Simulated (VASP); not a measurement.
# Co14NiW5 in VASP: single point with PBE

Aim: the single point of Co14NiW5 with PBE.

Everything below comes from runs of VASP 6.6.1. Logs are shortened: lines on timing, memory, paths and dates and some standing lists are left out, and cuts for length are marked.

### 1 The cell of the first run

The cell holds a disordered packing, 20 atoms: a = 6.412 Å, b = 6.156 Å, c = 6.644 Å, α = 89.00°, β = 94.63°, γ = 91.19°.

### 2 Single point, PBE

Contents of INCAR:

```
ALGO = Normal ; EDIFF = 1E-6
ENCUT = 510 ; GGA = PE
GGA_COMPAT = False ; ISIF = 2
ISMEAR = -1 ; ISYM = 0
LASPH = True ; LCHARG = False
LREAL = Auto ; LWAVE = False
NBANDS = 179 ; NELM = 120
PREC = Accurate ; SIGMA = 0.2809
```

Contents of KPOINTS:

```
Automatic mesh
0
Gamma
  1 1 1
  0.25 0.25 0.25
```

Contents of POSCAR:

```
Co14NiW5
1.0
    6.4067140000     -0.0639040000     -0.2633820000
   -0.0639040000      6.1558140000      0.0545630000
   -0.2633820000      0.0545630000      6.6380590000
Co W Ni
14 5 1
Direct
    0.7606318146      1.0235723590      0.5531286405
    0.5227186522      0.2683215274      0.6255594077
    0.2518914093      0.4622198057      0.8332517930
    0.3253719412      0.3900819642      0.1459331817
    0.5537091078      0.6328767173      0.5474198647
    0.5712923264      0.0335090745      0.2096885189
    0.3193517811      0.7686520298      0.1053814903
    0.9268759222      0.1737581695      0.9270037623
   -0.0314629091      0.5811109694      0.0748374002
    0.6092502033      0.3763925551      1.0113440435
    0.3518974311      0.9717204423      0.4328821824
    0.6699489676      0.7067420175      0.2155492342
    0.8545542640      0.5233749706      0.6788201645
    0.1960470415      0.1283192133      0.7804186104
    0.1597085611      0.6181507670      0.3983444859
    0.0657880161      0.8404159184      0.7532218026
    0.6416335646      0.9234055728      0.8670160891
    1.0128087063      0.9713371533      0.2237904956
    0.7690371658      0.3722974260      0.3538999702
    0.0501983776      0.2242578664      0.4789722669
```

Potentials or basis: VASP PAW PBE potentials, release 64 (Co_sv, W_sv, Ni_sv_GW).

Command:

```sh
cat potpaw_PBE.64/Co_sv/POTCAR potpaw_PBE.64/W_sv/POTCAR potpaw_PBE.64/Ni_sv_GW/POTCAR > POTCAR
mpirun -np 1 vasp_std > vasp.out
```

OUTCAR:

```text
EDIFF = 1E-6
   ENCUT = 510
   GGA = PE
   ISIF = 2
   ISMEAR = -1
   ISYM = 0
   LASPH = True
   LREAL = Auto
   NELM = 120
   PREC = Accurate

 ion  position               nearest neighbor table
   1  0.761  0.024  0.553-   2 2.25  20 2.29  17 2.35   6 2.50  19 2.50  16 2.55  18 2.85
   2  0.523  0.268  0.626-   1 2.25   5 2.30  11 2.44  14 2.54  19 2.56  17 2.72
   3  0.252  0.462  0.833-  14 2.11   4 2.13  16 2.66
   4  0.325  0.390  0.146-  10 2.10   3 2.13   7 2.34  15 2.52
   5  0.554  0.633  0.547-  13 2.17   2 2.30  12 2.42  19 2.57  15 2.64  17 2.81
   6  0.571  0.034  0.210-  12 2.12  11 2.15   7 2.34  17 2.47  10 2.49   1 2.50  19 2.58  18 2.86

   7  0.319  0.769  0.105-   4 2.34  12 2.34   6 2.34  15 2.43   9 2.50  11 2.52  18 2.53  16 2.77
                            17 2.84
   8  0.927  0.174  0.927-  14 2.08  18 2.35  17 2.38  10 2.52  16 2.58
   9  0.969  0.581  0.075-  12 2.35  15 2.40   7 2.50  18 2.62  19 2.64  16 2.75
  10  0.609  0.376  0.011-   4 2.10  19 2.42  12 2.47   6 2.49   8 2.52  17 2.98
  11  0.352  0.972  0.433-   6 2.15   2 2.44  18 2.48  15 2.48   7 2.52  20 2.55  16 3.01
  12  0.670  0.707  0.216-   6 2.12  19 2.32   7 2.34   9 2.35   5 2.42  10 2.47  17 2.65  18 2.71

  13  0.855  0.523  0.679-   5 2.17  19 2.38  16 2.39  15 2.85
  14  0.196  0.128  0.780-  16 1.95   8 2.08   3 2.11  20 2.22   2 2.54
  15  0.160  0.618  0.398-   9 2.40   7 2.43  11 2.48   4 2.52  20 2.57  18 2.60   5 2.64  13 2.85
                            16 2.86  19 2.90
  16  0.066  0.840  0.753-  14 1.95  13 2.39   1 2.55   8 2.58   3 2.66   9 2.75   7 2.77  15 2.86
                            17 2.94  20 2.96  11 3.01  18 3.29
  17  0.642  0.923  0.867-   1 2.35   8 2.38   6 2.47  12 2.65   2 2.72   5 2.81   7 2.84  16 2.94
                            10 2.98  18 3.23
  18  0.013  0.971  0.224-  20 2.32   8 2.35  11 2.48   7 2.53  15 2.60   9 2.62  12 2.71   1 2.85
                             6 2.86  19 3.12  17 3.23  16 3.29
  19  0.769  0.372  0.354-  20 2.14  12 2.32  13 2.38  10 2.42   1 2.50   2 2.56   5 2.57   6 2.58
                             9 2.64  15 2.90  18 3.12
  20  0.050  0.224  0.479-  19 2.14  14 2.22   1 2.29  18 2.32  11 2.55  15 2.57  16 2.96

IMPORTANT INFORMATION: All symmetrisations will be switched off!
NOSYMM: (Re-)initialisation of all symmetry stuff for point group C_1.

----------------------------------------------------------------------------------------

                                     Primitive cell

  volume of cell :     261.3240

  direct lattice vectors                    reciprocal lattice vectors
     6.406714000 -0.063904000 -0.263382000     0.156356410  0.001568274  0.006190950
    -0.063904000  6.155814000  0.054563000     0.001568274  0.162475619 -0.001273279
    -0.263382000  0.054563000  6.638059000     0.006190950 -0.001273279  0.150902554

  length of vectors
     6.412444002  6.156387483  6.643506189     0.156486787  0.162488177  0.151034864

  position of ions in fractional coordinates (direct lattice)
     0.760631815  0.023572359  0.553128640
     0.522718652  0.268321527  0.625559408
     0.251891409  0.462219806  0.833251793
     0.325371941  0.390081964  0.145933182
     0.553709108  0.632876717  0.547419865
     0.571292326  0.033509075  0.209688519
[... 12 lines left out ...]
     0.769037166  0.372297426  0.353899970
     0.050198378  0.224257866  0.478972267

  ion indices of the primitive-cell ions
   primitive index   ion index
                 1           1
                 2           2
                 3           3
                 4           4
                 5           5
                 6           6
[... 12 lines left out ...]
                19          19
                20          20

----------------------------------------------------------------------------------------

 KPOINTS: Automatic mesh

Automatic generation of k-mesh.
 Grid dimensions read from file:
 generate k-points for:    1    1    1

 Generating k-lattice:

  Cartesian coordinates                     Fractional coordinates (reciprocal lattice)
     0.156356410  0.001568274  0.006190950     1.000000000 -0.000000000 -0.000000000
     0.001568274  0.162475619 -0.001273279    -0.000000000  1.000000000  0.000000000
     0.006190950 -0.001273279  0.150902554    -0.000000000  0.000000000  1.000000000

  Length of vectors
     0.156486787  0.162488177  0.151034864

  Shift w.r.t. Gamma in fractional coordinates (k-lattice)
     0.250000000  0.250000000  0.250000000

 Subroutine IBZKPT returns following result:
 ===========================================

 Found      1 irreducible k-points:

 Following reciprocal coordinates:
            Coordinates               Weight
  0.250000  0.250000  0.250000      2.000000
   k-points           NKPTS =      1   k-points in BZ     NKDIM =      1   number of bands    NBANDS=    179
   number of dos      NEDOS =    301   number of ions     NIONS =     20
   total plane-waves  NPLWV = 115200
   dimension x,y,z NGX =    48 NGY =   48 NGZ =   50
   dimension x,y,z NGXF=    96 NGYF=   96 NGZF=  100
   ions per type =              14   5   1
   NGX,Y,Z   is equivalent  to a cutoff of  12.44, 12.96, 12.51 a.u.
   NGXF,Y,Z  is equivalent  to a cutoff of  24.89, 25.92, 25.02 a.u.
 SYSTEM =  unknown system
   PREC   = accura    normal or accurate (medium, high low for compatibility)
   ISTART =      0    job   : 0-new  1-cont  2-samecut
   ICHARG =      2    charge: 1-file 2-atom 10-const
   ISPIN  =      1    spin polarized calculation?
   LNONCOLLINEAR =      F non collinear calculations
   LSORBIT =      F    spin-orbit coupling
   LASPH  =      T    aspherical Exc in radial PAW
   ENCUT  =  510.0 eV  37.48 Ry    6.12 a.u.  11.81 11.34 12.23*2*pi/ulx,y,z
   NELM   =    120;   NELMIN=  2; NELMDL= -5     # of ELM steps
   EDIFF  = 0.1E-05   stopping-criterion for ELM
   LREAL  =      T    real-space projection
   EDIFFG = 0.1E-04   stopping-criterion for IOM
   NSW    =      0    number of steps for IOM
   IBRION =     -1    ionic relax: 0-MD 1-quasi-New 2-CG
   NFREE  =      0    steps in history (QN), initial steepest desc. (CG)
   ISIF   =      2    stress and relaxation
   ISYM   =      0    0-nonsym 1-usesym 2-fastsym
   POTIM  = 0.5000    time-step for ionic-motion
   TEBEG  =    0.0;   TEEND  =   0.0 temperature during run
   PSTRESS=    0.0 pullay stress
   NELECT =     326.0000    total number of electrons
   NUPDOWN=      -1.0000    fix difference up-down
   EMIN   =  10.00;   EMAX   =-10.00  energy-range for DOS
   EFERMI =   0.00;   METHOD = LEGACY
   ISMEAR =    -1;   SIGMA  =   0.28  broadening in eV -4-tet -1-fermi 0-gaus
   EFERMI_NEDOS =   21; number of points for ismear=-14 and -15
   IALGO  =     38    algorithm
   IMIX   =      4    mixing-type and parameters
     AMIX     =   0.40;   BMIX     =  1.00
     AMIX_MAG =   1.60;   BMIX_MAG =  1.00
  volume/ion in A,a.u.               =      13.07        88.18
  Fermi-wavevector in a.u.,A,eV,Ry     =   1.762332  3.330324 42.257143  3.105812
  Thomas-Fermi vector in A             =   2.830725
   LORBIT       =      0    0 simple, 1 ext, 2 COOP (PROOUT), +10 PAW based schemes
   GGA     = PE    functional components
   LHFCALC =     F    Hartree Fock is set to
   AEXX    =    0.0000 exact exchange contribution
   IVDW    =     0    specifies the selected vdW correction
   LEPSILON=     F    determine dielectric tensor
   LRPA    =     F    only Hartree local field effects (RPA)
 non-spin polarized calculation
  energy-cutoff  :      510.00
  volume of cell :      261.32
 maximum number of plane-waves:      6822
 NGX is ok and might be reduce to    48
   NGX = 23   NGY = 23   NGZ = 25

 number of electron     326.0000006 magnetization

 Free energy of the ion-electron system (eV)
  ---------------------------------------------------
  ext. energy  EPLUGINS =         0.00000000
  ---------------------------------------------------
  free energy    TOTEN  =      -160.28878952 eV

  energy without entropy =     -152.38487252  energy(sigma->0) =     -156.33683102

 E-fermi :  10.4959     XC(G=0): -13.2208

 val. band max:       10.4755076517   @ k =   0.2500   0.2500   0.2500
 cond. band min:      10.5205786980   @ k =   0.2500   0.2500   0.2500
 fundamental gap:      0.0450710463
 Fermi energy:        10.4958645522

 k-point     1 :       0.2500    0.2500    0.2500
  band No.  band energies     occupation
      1     -93.4659      2.00000
      2     -84.9532      2.00000
      3     -84.6050      2.00000
      4     -84.5900      2.00000
      5     -84.5394      2.00000
      6     -84.5001      2.00000
[... 167 lines left out ...]
    174      11.2837      0.11415
    175      11.3834      0.08144
 [bands above 175 left out]

------------------------ aborting loop because EDIFF is reached ----------------------------------------

  FORCE on cell =-STRESS in cart. coord.  units (eV):
  Direction    XX          YY          ZZ          XY          YZ          ZX
  --------------------------------------------------------------------------------------
  -------------------------------------------------------------------------------------
  Total        5.8588924     19.3101998      1.5461552      0.9580888      0.9727603      1.4999802
  in kB       35.9208693    118.3908359      9.4794775      5.8740425      5.9639933      9.1963784
  external PRESSURE =      54.5970609 kB  Pullay stress =       0.0000000 kB

 VOLUME and BASIS-vectors are now :
 -----------------------------------------------------------------------------
  energy-cutoff  :      510.00
  volume of cell :      261.32
      direct lattice vectors                 reciprocal lattice vectors
     6.406714000 -0.063904000 -0.263382000     0.156356410  0.001568274  0.006190950
    -0.063904000  6.155814000  0.054563000     0.001568274  0.162475619 -0.001273279
    -0.263382000  0.054563000  6.638059000     0.006190950 -0.001273279  0.150902554

 POSITION                                       TOTAL-FORCE (eV/Angst)
 -----------------------------------------------------------------------------------
      4.72596      0.12668      3.47265        -0.408364     -1.732556     -0.705041
      3.16700      1.65247      4.02947        -1.144778      0.106367      0.640342
      1.36480      2.87471      5.49005         0.046935      3.352109     -1.745087
      2.02120      2.38844      0.90430        -1.656591     -1.675116      3.328910
      3.36283      3.89036      3.52250        -1.681688      1.648103      0.129264
      3.60274      0.18121      1.24329         0.551828      3.348800     -0.348004
[... 12 lines left out ...]
      4.81000      2.26196      2.16697        -3.388423      0.307681     -1.736318
      0.18112      1.40342      3.17846         4.788109      0.066322      1.588516
 -----------------------------------------------------------------------------------
    total drift:                               -0.001379      0.005790     -0.007100

  FREE ENERGIE OF THE ION-ELECTRON SYSTEM (eV)
  ---------------------------------------------------
  free  energy   TOTEN  =      -160.2887895238 eV

  energy  without entropy=     -152.3848725240  energy(sigma->0) =     -156.33683102
```

Run time: 6.9 min. Hardware: 1 thread of AMD EPYC 9R45 (Zen 5), shared host; peak memory 0.34 GiB.

Results:

```
Free energy   : -160.2888 eV
Pressure      : 5.5 GPa
Largest force : 8.107 eV/Å
```

Forces on the atoms (eV/Å):
```
Co  -0.408 -1.733 -0.705
Co  -1.145  0.106  0.640
Co   0.047  3.352 -1.745
Co  -1.657 -1.675  3.329
Co  -1.682  1.648  0.129
Co   0.552  3.349 -0.348
Co  -0.542  0.661 -1.655
Co  -2.525  2.178  1.237
Co  -0.199 -0.610 -1.490
Co   1.905  0.050 -2.916
Co  -0.441  0.154  1.677
Co   0.710 -0.426 -0.370
Co   1.249 -0.724  1.706
Co   7.297  3.489  0.549
W    0.050 -1.237  2.130
W   -2.351 -6.899 -0.529
W   -0.847 -1.470 -0.010
W   -1.414 -0.589 -1.481
W   -3.388  0.308 -1.736
Ni   4.788  0.066  1.589
```

Caveat: the k points lie up to 1.02 Å⁻¹ apart, too coarse for converged energies, forces and pressures; atoms lie so close that the PAW spheres overlap strongly, which falsifies energies and pressures; the atoms stand as in a frame of molecular dynamics; so wide a smearing shifts energies and pressures; spin-orbit coupling is left out, which moves the levels of the heavy elements; the run has no spin polarisation.
